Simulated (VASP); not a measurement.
# Co (Im-3m) in VASP: further runs

Co is run at these levels: PBE; tasks: single point.

Everything below comes from runs of VASP 6.6.1. Logs are shortened: lines on timing, memory, paths and dates and some standing lists are left out, and cuts for length are marked.

### Step 1. The cell of the first run

Symmetry: Im-3m, No. 229, cubic system. The conventional cell has a = 2.809 Å, b = 2.809 Å, c = 2.809 Å, α = 90.00°, β = 90.00°, γ = 90.00°. Co (site symmetry m-3m) has 14 Co at 2.43 to 2.81 Å within 3.2 Å.

This isn't the form of Co at room conditions, which is hcp.

### Step 2. Single point, PBE

Input file INCAR:

```
SYSTEM = Co
  ALGO = Normal
  EDIFF = 1E-6
  ENCUT = 520
  GGA = PE
  ISIF = 2
  ISMEAR = 0
  LASPH = .TRUE.
  LCHARG = .TRUE.
  LELF = .TRUE.
  LREAL = .FALSE.
  LVHAR = .TRUE.
  LWAVE = .FALSE.
  NBANDS = 10
  NELM = 100
  PREC = Accurate
  SIGMA = 0.05
```

Input file KPOINTS:

```
k-points
0
G
  20 20 20
  0 0 0
```

Input file POSCAR:

```
Co
1.0
   -1.4047453212      1.4047453212      1.4047453212
    1.4047453212     -1.4047453212      1.4047453212
    1.4047453212      1.4047453212     -1.4047453212
Co
1
Direct
    0.0000000000      0.0000000000      0.0000000000
```

Potentials or basis: VASP PAW PBE potentials, release 64 (Co).

Command:

```bash
cat potpaw_PBE.64/Co/POTCAR > POTCAR
mpirun -np 1 vasp_std > vasp.out
```

OUTCAR:

```text
SYSTEM = Co
   EDIFF = 1E-6
   ENCUT = 520
   GGA = PE
   ISIF = 2
   ISMEAR = 0
   LASPH = .TRUE.
   LREAL = .FALSE.
   NELM = 100
   PREC = Accurate

 ion  position               nearest neighbor table
   1  0.000  0.000  0.000-

  LATTYP: Found a body centered cubic cell.
 ALAT       =     2.8094906424

  Lattice vectors:

 A1 = (  -1.4047453212,   1.4047453212,   1.4047453212)
 A2 = (   1.4047453212,  -1.4047453212,   1.4047453212)
 A3 = (   1.4047453212,   1.4047453212,  -1.4047453212)

Analysis of symmetry for initial positions (statically):
=====================================================================
 Subroutine PRICEL returns:
 Original cell was already a primitive cell.

 Routine SETGRP: Setting up the symmetry group for a
 body centered cubic supercell.

 Subroutine GETGRP returns: Found 48 space group operations
 (whereof 48 operations were pure point group operations)
 out of a pool of 48 trial point group operations.

The static configuration has the point symmetry O_h .

Analysis of symmetry for dynamics (positions and initial velocities):
=====================================================================
 Subroutine PRICEL returns:
 Original cell was already a primitive cell.

 Routine SETGRP: Setting up the symmetry group for a
 body centered cubic supercell.

 Subroutine GETGRP returns: Found 48 space group operations
 (whereof 48 operations were pure point group operations)
 out of a pool of 48 trial point group operations.

The dynamic configuration has the point symmetry O_h .

 Subroutine INISYM returns: Found 48 space group operations
 (whereof 48 operations are pure point group operations),
 and found     1 'primitive' translations

----------------------------------------------------------------------------------------

                                     Primitive cell

  volume of cell :      11.0880

  direct lattice vectors                    reciprocal lattice vectors
    -1.404745321  1.404745321  1.404745321     0.000000000  0.355936405  0.355936405
     1.404745321 -1.404745321  1.404745321     0.355936405  0.000000000  0.355936405
     1.404745321  1.404745321 -1.404745321     0.355936405  0.355936405  0.000000000

  length of vectors
     2.433090268  2.433090268  2.433090268     0.503370092  0.503370092  0.503370092

  position of ions in fractional coordinates (direct lattice)
     0.000000000  0.000000000  0.000000000

  ion indices of the primitive-cell ions
   primitive index   ion index
                 1           1

----------------------------------------------------------------------------------------

 KPOINTS: k-points

Automatic generation of k-mesh.
 Grid dimensions read from file:
 generate k-points for:   20   20   20

 Generating k-lattice:

  Cartesian coordinates                     Fractional coordinates (reciprocal lattice)
     0.000000000  0.017796820  0.017796820     0.050000000  0.000000000  0.000000000
     0.017796820  0.000000000  0.017796820     0.000000000  0.050000000  0.000000000
     0.017796820  0.017796820  0.000000000     0.000000000  0.000000000  0.050000000

  Length of vectors
     0.025168505  0.025168505  0.025168505

  Shift w.r.t. Gamma in fractional coordinates (k-lattice)
     0.000000000  0.000000000  0.000000000

 Subroutine IBZKPT returns following result:
 ===========================================

 Found    256 irreducible k-points:

 Following reciprocal coordinates:
            Coordinates               Weight
  0.000000  0.000000  0.000000      1.000000
  0.050000  0.000000  0.000000     12.000000
  0.100000  0.000000  0.000000     12.000000
  0.150000  0.000000  0.000000     12.000000
  0.200000  0.000000  0.000000     12.000000
  0.250000  0.000000  0.000000     12.000000
[... 16 lines left out ...]
  0.200000  0.100000  0.000000     48.000000
  0.250000  0.100000  0.000000     48.000000
 [... further k-points ...]
   k-points           NKPTS =    256   k-points in BZ     NKDIM =    256   number of bands    NBANDS=     10
   number of dos      NEDOS =    301   number of ions     NIONS =      1
   total plane-waves  NPLWV =   5832
   dimension x,y,z NGX =    18 NGY =   18 NGZ =   18
   dimension x,y,z NGXF=    36 NGYF=   36 NGZF=   36
   ions per type =               1
   NGX,Y,Z   is equivalent  to a cutoff of  12.30, 12.30, 12.30 a.u.
   NGXF,Y,Z  is equivalent  to a cutoff of  24.60, 24.60, 24.60 a.u.
 SYSTEM =  Co
   PREC   = accura    normal or accurate (medium, high low for compatibility)
   ISTART =      0    job   : 0-new  1-cont  2-samecut
   ICHARG =      2    charge: 1-file 2-atom 10-const
   ISPIN  =      1    spin polarized calculation?
   LNONCOLLINEAR =      F non collinear calculations
   LSORBIT =      F    spin-orbit coupling
   LASPH  =      T    aspherical Exc in radial PAW
   ENCUT  =  520.0 eV  38.22 Ry    6.18 a.u.   4.52  4.52  4.52*2*pi/ulx,y,z
   NELM   =    100;   NELMIN=  2; NELMDL= -5     # of ELM steps
   EDIFF  = 0.1E-05   stopping-criterion for ELM
   LREAL  =      F    real-space projection
   EDIFFG = 0.1E-04   stopping-criterion for IOM
   NSW    =      0    number of steps for IOM
   IBRION =     -1    ionic relax: 0-MD 1-quasi-New 2-CG
   NFREE  =      0    steps in history (QN), initial steepest desc. (CG)
   ISIF   =      2    stress and relaxation
   ISYM   =      2    0-nonsym 1-usesym 2-fastsym
   POTIM  = 0.5000    time-step for ionic-motion
   TEBEG  =    0.0;   TEEND  =   0.0 temperature during run
   PSTRESS=    0.0 pullay stress
   NELECT =       9.0000    total number of electrons
   NUPDOWN=      -1.0000    fix difference up-down
   EMIN   =  10.00;   EMAX   =-10.00  energy-range for DOS
   EFERMI =   0.00;   METHOD = LEGACY
   ISMEAR =     0;   SIGMA  =   0.05  broadening in eV -4-tet -1-fermi 0-gaus
   EFERMI_NEDOS =   21; number of points for ismear=-14 and -15
   IALGO  =     38    algorithm
   IMIX   =      4    mixing-type and parameters
     AMIX     =   0.40;   BMIX     =  1.00
     AMIX_MAG =   1.60;   BMIX_MAG =  1.00
  volume/ion in A,a.u.               =      11.09        74.83
  Fermi-wavevector in a.u.,A,eV,Ry     =   1.527114  2.885827 31.729829  2.332077
  Thomas-Fermi vector in A             =   2.635054
   LORBIT       =      0    0 simple, 1 ext, 2 COOP (PROOUT), +10 PAW based schemes
   GGA     = PE    functional components
   LHFCALC =     F    Hartree Fock is set to
   AEXX    =    0.0000 exact exchange contribution
   IVDW    =     0    specifies the selected vdW correction
   LEPSILON=     F    determine dielectric tensor
   LRPA    =     F    only Hartree local field effects (RPA)
 non-spin polarized calculation
 Gauss-broadening in eV      SIGMA  =   0.05
  energy-cutoff  :      520.00
  volume of cell :       11.09
 maximum number of plane-waves:       321
   NGX =  9   NGY =  9   NGZ =  9

 number of electron       8.9999995 magnetization

 Free energy of the ion-electron system (eV)
  ---------------------------------------------------
  ext. energy  EPLUGINS =         0.00000000
  ---------------------------------------------------
  free energy    TOTEN  =        -6.57885526 eV

  energy without entropy =       -6.57251497  energy(sigma->0) =       -6.57568512

 E-fermi :   9.7352     XC(G=0): -13.2861

 val. band max:        9.7277705219   @ k =   0.3500   0.2500   0.0500
 cond. band min:       9.7362536351   @ k =   0.3000   0.2500   0.0500
 fundamental gap:      0.0084831132
 Fermi energy:         9.7351542725

 k-point     1 :       0.0000    0.0000    0.0000
  band No.  band energies     occupation
      1       1.1659      2.00000
      2       8.0595      2.00000
      3       8.0595      2.00000
      4       8.0595      2.00000
      5       9.5068      2.00000
      6       9.5068      2.00000
      7      35.3458      0.00000
      8      35.3458      0.00000
      9      35.3458      0.00000
     10      40.6283      0.00000

 k-point     2 :       0.0500    0.0000    0.0000
  band No.  band energies     occupation
      1       1.2698      2.00000
      2       8.0321      2.00000
      3       8.0570      2.00000
      4       8.1119      2.00000
      5       9.4783      2.00000
      6       9.5088      2.00000
      7      34.6155      0.00000
      8      35.1956      0.00000
      9      35.2593      0.00000
     10      39.9654      0.00000

 k-point     3 :       0.1000    0.0000    0.0000
  band No.  band energies     occupation
      1       1.5775      2.00000
      2       7.9534      2.00000
      3       8.0438      2.00000
      4       8.2661      2.00000
      5       9.4064      2.00000
      6       9.5156      2.00000
      7      32.8493      0.00000
      8      34.6517      0.00000
      9      35.0363      0.00000
     10      38.9859      0.00000

 k-point     4 :       0.1500    0.0000    0.0000
  band No.  band energies     occupation
      1       2.0755      2.00000
      2       7.8323      2.00000
      3       8.0070      2.00000
      4       8.5125      2.00000
      5       9.3263      2.00000
      6       9.5280      2.00000
      7      30.5995      0.00000
      8      33.6994      0.00000
      9      34.7502      0.00000
     10      37.2207      0.00000
[... 222 lines left out ...]
 k-point    22 :       0.1500    0.1000    0.0000
  band No.  band energies     occupation
      1       3.0149      2.00000
      2       7.6887      2.00000
      3       7.7953      2.00000
      4       9.0373      2.00000
      5       9.2070      2.00000
      6       9.6040      1.99979
      7      28.2551      0.00000
      8      30.0827      0.00000
      9      34.0035      0.00000
     10      35.6615      0.00000

 k-point    23 :       0.2000    0.1000    0.0000
  band No.  band energies     occupation
      1       3.7714      2.00000
      2       7.5278      2.00000
      3       7.7204      2.00000
      4       9.2022      2.00000
      5       9.4383      2.00000
      6       9.6560      1.97474
      7      25.8900      0.00000
      8      29.0390      0.00000
      9      32.7046      0.00000
     10      35.5109      0.00000

 k-point    24 :       0.2500    0.1000    0.0000
  band No.  band energies     occupation
      1       4.5366      2.00000
      2       7.3696      2.00000
      3       7.7336      2.00000
      4       9.2504      2.00000
      5       9.6616      1.96242
      6       9.9329      0.00000
      7      23.5273      0.00000
      8      28.1669      0.00000
      9      31.5766      0.00000
     10      35.3270      0.00000

 [... further k-points ...]

------------------------ aborting loop because EDIFF is reached ----------------------------------------

  FORCE on cell =-STRESS in cart. coord.  units (eV):
  Direction    XX          YY          ZZ          XY          YZ          ZX
  --------------------------------------------------------------------------------------
  -------------------------------------------------------------------------------------
  Total       -0.7960305     -0.7960305     -0.7960305      0.0000000      0.0000000      0.0000000
  in kB     -115.0237430   -115.0237430   -115.0237430      0.0000000      0.0000000      0.0000000
  external PRESSURE =    -115.0237430 kB  Pullay stress =       0.0000000 kB

 VOLUME and BASIS-vectors are now :
 -----------------------------------------------------------------------------
  energy-cutoff  :      520.00
  volume of cell :       11.09
      direct lattice vectors                 reciprocal lattice vectors
    -1.404745321  1.404745321  1.404745321     0.000000000  0.355936405  0.355936405
     1.404745321 -1.404745321  1.404745321     0.355936405  0.000000000  0.355936405
     1.404745321  1.404745321 -1.404745321     0.355936405  0.355936405  0.000000000

 POSITION                                       TOTAL-FORCE (eV/Angst)
 -----------------------------------------------------------------------------------
      0.00000      0.00000      0.00000        -0.000000      0.000000     -0.000000
 -----------------------------------------------------------------------------------
    total drift:                                0.000000      0.000000     -0.000000

  FREE ENERGIE OF THE ION-ELECTRON SYSTEM (eV)
  ---------------------------------------------------
  free  energy   TOTEN  =        -6.5788552636 eV

  energy  without entropy=       -6.5725149706  energy(sigma->0) =       -6.57568512
```

Run time: 9.2 s. Hardware: 1 thread of Intel Xeon 6975P-C (Granite Rapids), shared host; peak memory 0.14 GiB.

Results:

```
Free energy            : -6.5789 eV
Pressure               : -11.5 GPa
Band gap on the k mesh : zero (an odd number of electrons rules out a gap without spin polarisation)
```

Caveat: the cell stands under tension; the run has no spin polarisation.

### Step 3. Single point, PBE, collinear spin, ferromagnetic start

Input file INCAR:

```
SYSTEM = Co
ALGO = Fast
EDIFF = 1E-6
ENCUT = 520
GGA = PE
ISIF = 2
ISMEAR = 0
ISPIN = 2
LASPH = .TRUE.
LCHARG = .FALSE.
LMAXMIX = 4
LORBIT = 11
LREAL = .FALSE.
LWAVE = .FALSE.
MAGMOM = 1.5
NBANDS = 14
NELM = 150
PREC = Accurate
SIGMA = 0.05
```

KPOINTS is that of step 2.

Input file POSCAR:

```
Co
1.0
   -1.4055224055      1.4055224055      1.4055224055
    1.4055224055     -1.4055224055      1.4055224055
    1.4055224055      1.4055224055     -1.4055224055
Co
1
Direct
    0.0000000000      0.0000000000      0.0000000000
```

Potentials or basis: VASP PAW PBE potentials, release 64 (Co).

Command:

```bash
cat potpaw_PBE.64/Co/POTCAR > POTCAR
mpirun -np 1 vasp_std > vasp.out
```

Run time: 34 s. Hardware: 1 thread of Intel Xeon 6975P-C (Granite Rapids), shared host; peak memory 0.17 GiB.

Results (log left out):

| Item | Value |
| --- | --- |
| Free energy | -6.9470 eV |
| Pressure | -1.3 GPa |
| Net moment | 1.72 μB per cell |
| Site moments | Co +1.75 μB |
| Valence electrons inside the program's atomic spheres | Co 8.22 |

Levels at points of the mesh, in eV from the Fermi level:
Spin up:
| k point | band 1 | band 2 | band 3 | band 4 | band 5 | band 6 | band 7 | band 8 | band 9 | band 10 |
| --- | --- | --- | --- | --- | --- | --- | --- | --- | --- | --- |
| (0.00, 0.00, 0.00) | -9.14 | -3.01 | -3.01 | -3.01 | -1.97 | -1.97 | 25.15 | 25.15 | 25.15 | 30.25 |
| (0.50, 0.00, 0.00) | -5.43 | -3.98 | -1.90 | -1.81 | -0.61 | -0.08 | 6.27 | 18.20 | 19.58 | 23.16 |
| (0.50, 0.50, 0.50) | -5.33 | -5.33 | -0.85 | -0.85 | -0.85 | 9.36 | 9.36 | 9.36 | 15.01 | 15.01 |
Spin down:
```
           k point  band 1  band 2  band 3  band 4  band 5  band 6  band 7  band 8
(0.00, 0.00, 0.00)   -9.10   -1.49   -1.49   -1.49    0.34    0.34   24.90   24.90
(0.50, 0.00, 0.00)   -4.39   -2.61   -0.10    0.20    0.55    1.15    7.28   18.20
(0.50, 0.50, 0.50)   -3.76   -3.76    0.89    0.89    0.89    9.46    9.46    9.46
```

### Step 4. Single point, PBE, collinear spin, ferromagnetic start (11.06 Å³/atom)

This run uses another cell than the first one, of 11.06 Å³/atom.

Input file INCAR:

```
ALGO = Normal
EDIFF = 1E-6
ENCUT = 520
GGA = PE
ISIF = 2
ISMEAR = 0
ISPIN = 2
LASPH = T
LCHARG = T
LELF = T
LMAXMIX = 4
LORBIT = 11
LREAL = F
LVHAR = T
LWAVE = F
MAGMOM = 1.99
NBANDS = 14
NELM = 150
PREC = Accurate
SIGMA = 0.05
```

Input file KPOINTS:

```
k-points
0
Gamma
  20 20 20
```

Input file POSCAR:

```
Co
1.0
   -1.4036458714      1.4036458714      1.4036458714
    1.4036458714     -1.4036458714      1.4036458714
    1.4036458714      1.4036458714     -1.4036458714
Co
1
Direct
    0.0000000000      0.0000000000      0.0000000000
```

Potentials or basis: VASP PAW PBE potentials, release 64 (Co).

Command:

```bash
cat potpaw_PBE.64/Co/POTCAR > POTCAR
mpirun -np 1 vasp_std > vasp.out
```

OUTCAR:

```text
EDIFF = 1E-6
   ENCUT = 520
   GGA = PE
   ISIF = 2
   ISMEAR = 0
   ISPIN = 2
   LASPH = T
   LORBIT = 11
   LREAL = F
   NELM = 150
   PREC = Accurate

 ion  position               nearest neighbor table
   1  0.000  0.000  0.000-

  LATTYP: Found a body centered cubic cell.
 ALAT       =     2.8072917428

  Lattice vectors:

 A1 = (  -1.4036458714,   1.4036458714,   1.4036458714)
 A2 = (   1.4036458714,  -1.4036458714,   1.4036458714)
 A3 = (   1.4036458714,   1.4036458714,  -1.4036458714)

Analysis of symmetry for initial positions (statically):
=====================================================================
 Subroutine PRICEL returns:
 Original cell was already a primitive cell.

 Routine SETGRP: Setting up the symmetry group for a
 body centered cubic supercell.

 Subroutine GETGRP returns: Found 48 space group operations
 (whereof 48 operations were pure point group operations)
 out of a pool of 48 trial point group operations.

The static configuration has the point symmetry O_h .

Analysis of symmetry for dynamics (positions and initial velocities):
[... 604 lines left out ...]
     11      40.7295      0.00000
     12      43.1127      0.00000
     13      43.2209      0.00000
     14      43.2209      0.00000
[... 379 lines left out ...]
      3       8.4047      1.00000
      4      10.3174      0.68963
      5      10.6841      0.00000
      6      10.9050      0.00000
      7      23.8436      0.00000
      8      28.3619      0.00000
      9      31.8292      0.00000
     10      35.4408      0.00000
     11      39.9536      0.00000
     12      41.3575      0.00000
     13      47.1935      0.00000
     14      49.3818      0.00000

 [... further k-points ...]

------------------------ aborting loop because EDIFF is reached ----------------------------------------

  FORCE on cell =-STRESS in cart. coord.  units (eV):
  Direction    XX          YY          ZZ          XY          YZ          ZX
  --------------------------------------------------------------------------------------
  -------------------------------------------------------------------------------------
  Total       -0.0221252     -0.0221252     -0.0221252     -0.0000000      0.0000000     -0.0000000
  in kB       -3.2045367     -3.2045367     -3.2045367     -0.0000000      0.0000000     -0.0000000
  external PRESSURE =      -3.2045367 kB  Pullay stress =       0.0000000 kB

 VOLUME and BASIS-vectors are now :
 -----------------------------------------------------------------------------
  energy-cutoff  :      520.00
  volume of cell :       11.06
      direct lattice vectors                 reciprocal lattice vectors
    -1.403645871  1.403645871  1.403645871     0.000000000  0.356215204  0.356215204
     1.403645871 -1.403645871  1.403645871     0.356215204  0.000000000  0.356215204
     1.403645871  1.403645871 -1.403645871     0.356215204  0.356215204  0.000000000

 POSITION                                       TOTAL-FORCE (eV/Angst)
 -----------------------------------------------------------------------------------
      0.00000      0.00000      0.00000         0.000000      0.000000     -0.000000
 -----------------------------------------------------------------------------------
    total drift:                                0.000000      0.000000      0.000000

  FREE ENERGIE OF THE ION-ELECTRON SYSTEM (eV)
  ---------------------------------------------------
  free  energy   TOTEN  =        -6.9472649310 eV

  energy  without entropy=       -6.9452297298  energy(sigma->0) =       -6.94624733

 total charge

# of ion       s       p       d       tot
------------------------------------------
    1        0.481   0.516   7.233   8.230

 magnetization (x)

# of ion       s       p       d       tot
------------------------------------------
    1       -0.005  -0.047   1.796   1.744
```

OSZICAR:

```text
N       E                     dE             d eps       ncg     rms          rms(c)
DAV:   1     0.282343652524E+02    0.28234E+02   -0.37974E+03 14846   0.762E+02
DAV:   2    -0.670799256230E+01   -0.34942E+02   -0.32479E+02 15638   0.147E+02
DAV:   3    -0.791057851318E+01   -0.12026E+01   -0.11941E+01 17896   0.286E+01
DAV:   4    -0.791857624436E+01   -0.79977E-02   -0.79951E-02 17622   0.219E+00
DAV:   5    -0.791869150841E+01   -0.11526E-03   -0.11526E-03 18968   0.244E-01    0.104E+01
DAV:   6    -0.712701653546E+01    0.79167E+00   -0.11286E+01 19880   0.386E+01    0.466E+00
DAV:   7    -0.696527006724E+01    0.16175E+00   -0.12644E+00 17198   0.118E+01    0.266E+00
DAV:   8    -0.695382197359E+01    0.11448E-01   -0.14393E-02 19494   0.933E-01    0.133E+00
DAV:   9    -0.694734762800E+01    0.64743E-02   -0.80680E-03 22944   0.696E-01    0.251E-01
DAV:  10    -0.694724022980E+01    0.10740E-03   -0.48534E-04 20726   0.183E-01    0.668E-02
DAV:  11    -0.694726402522E+01   -0.23795E-04   -0.20924E-05 17520   0.497E-02    0.466E-02
DAV:  12    -0.694726493102E+01   -0.90580E-06   -0.38300E-06 15168   0.180E-02
   1 F= -.69472649E+01 E0= -.69462473E+01  d E =-.203520E-02  mag=     1.7224
```

Wall time 32 s (1 thread of Intel Xeon 6975P-C (Granite Rapids), shared host); peak memory 0.17 GiB.

What came out:

- Free energy: -6.9473 eV
- Pressure: -0.3 GPa
- Net moment: 1.72 μB per cell
- Site moments: Co +1.74 μB
- Valence electrons inside the program's atomic spheres: Co 8.23

[end of part 1 of 2]
